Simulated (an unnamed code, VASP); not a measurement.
# RhN in VASP and in the unnamed code

INCAR

```
SYSTEM = RhN
PREC = Accurate ; ENCUT = 520
EDIFF = 1E-7 ; ISMEAR = 0
SIGMA = 0.05 ; LREAL = .FALSE.
LASPH = .TRUE. ; NELM = 100
ALGO = Normal ; ISIF = 2
LWAVE = .FALSE. ; LCHARG = .FALSE.
GGA = PE ; NBANDS = 17
```

Contents of KPOINTS:

```
regular mesh
0
G
  12 12 12
  0 0 0
```

POSCAR

```
RhN
1.0
    0.0000000000      2.2995982485      2.2995982485
    2.2995982485      0.0000000000      2.2995982485
    2.2995982485      2.2995982485      0.0000000000
Rh N
1 1
Direct
    0.0000000000      0.0000000000      0.0000000000
    0.2456514143      0.2543485857      0.2543485857
```

Input for the unnamed code:

```yaml
crystal:
  lattice:
    - [0.0, 2.2995982485, 2.2995982485]
    - [2.2995982485, 0.0, 2.2995982485]
    - [2.2995982485, 2.2995982485, 0.0]
  atoms:
    - { symbol: Rh, position: [0.0, 0.0, 0.0] }
    - { symbol: "N", position: [0.2456514143, 0.2543485857, 0.2543485857] }
basis:
  ecutwfc: 420
  ecutrho_ratio: 4
kpoints:
  mp_grid: { grid: [12, 12, 12] }
hamiltonian:
  xc: pbe
scf:
  occupations: { method: gaussian, width: 0.05 }
output:
  forces: true
  stress: true
  eigenvalues: true
  write_density: true
  write_potential: true
  elf: true
  volumetric_format: npy
```

Alike in both runs: task single point; functional PBE; k mesh 12 × 12 × 12; occupations gaussian, width 0.05 eV; no spin polarisation.

|  | VASP | unnamed code |
| --- | --- | --- |
| version | VASP 6.6.1 | unnamed code |
| potentials or method | VASP PAW PBE potentials, release 64 (Rh_pv, N), cutoff 520 eV | scalar-relativistic, plane waves, PAW |
| valence electrons in the cell | 20 | 22 |

```tsv
	VASP	unnamed code	unnamed code less VASP
gap on the k mesh at the Fermi level (eV)	none	none	-
pressure (GPa)	0.0	0.1	+0.01
traceless stress, the component that is largest in VASP (GPa)	-1.12	-1.10	+0.018
rms of the force components (eV/Å)	0.124	0.123	-0.0008
```

Atom by atom the forces differ by 0.001 eV/Å (rms over components). A gap of «none» marks a metal or a gap that the smearing closes. VASP's potentials hold 20 valence electrons a cell and the unnamed code's 22, so a difference there can come from the potentials and not from the codes.

Run times:

- unnamed code: 6.6 s of wall time on 2 threads of an Arm Neoverse V1, started by `dft run input.yaml --threads 2 --pin off --max-ram 2662MiB --backend cpu --events-out ev --progress --plain --runs-dir out`.

Each time is that of a single run on a shared host, so it is rough. A run may also have computed things that aren't shown. The unnamed code was a development build.
